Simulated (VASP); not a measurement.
SnO, 4 atoms in the cell. It takes space group P4/nmm (No. 129, tetragonal). Conventional cell: a = 3.788 Å, b = 3.788 Å, c = 4.854 Å, α = 90.00°, β = 90.00°, γ = 90.00°. Within 2.9 Å of Sn (site symmetry 4mm) lie 4 O at 2.21 Å. Within 2.9 Å of O (site symmetry -4m2) lie 4 Sn at 2.21 Å and 4 O at 2.68 Å. 

```yaml
Program: VASP 6.6.1
Task: single point
Functional: r2SCAN
Dispersion: D4
Potentials_or_basis: VASP PAW PBE potentials, release 64 (Sn_d, O)
Cutoff: 520 eV
k_mesh: 7 × 7 × 6
Occupations: fermi-dirac, width 0.05 eV
Spin: no spin polarisation
Dipole_correction: no
Further_INCAR_settings: ALGO = Normal; EDIFF = 1e-06; NBANDS = 28
```

Potentials or basis: VASP PAW PBE potentials, release 64 (Sn_d, O).

The run is started by

```console
$ cat potpaw_PBE.64/Sn_d/POTCAR potpaw_PBE.64/O/POTCAR > POTCAR
$ cp INCAR.step1 INCAR
$ mpirun -np 1 vasp_std > vasp.out
$ cp INCAR.step2 INCAR
$ mpirun -np 1 vasp_std > vasp.out
```

Hardware: 1 thread of Intel(R) Xeon(R) 6975P-C (Granite Rapids) (shared host).

Question: How long does it take, and how much memory?

Answer: Run time: 95 s on 1 thread of Intel(R) Xeon(R) 6975P-C (Granite Rapids) (shared host), peak memory 0.21 GiB. Counts: k points 40.
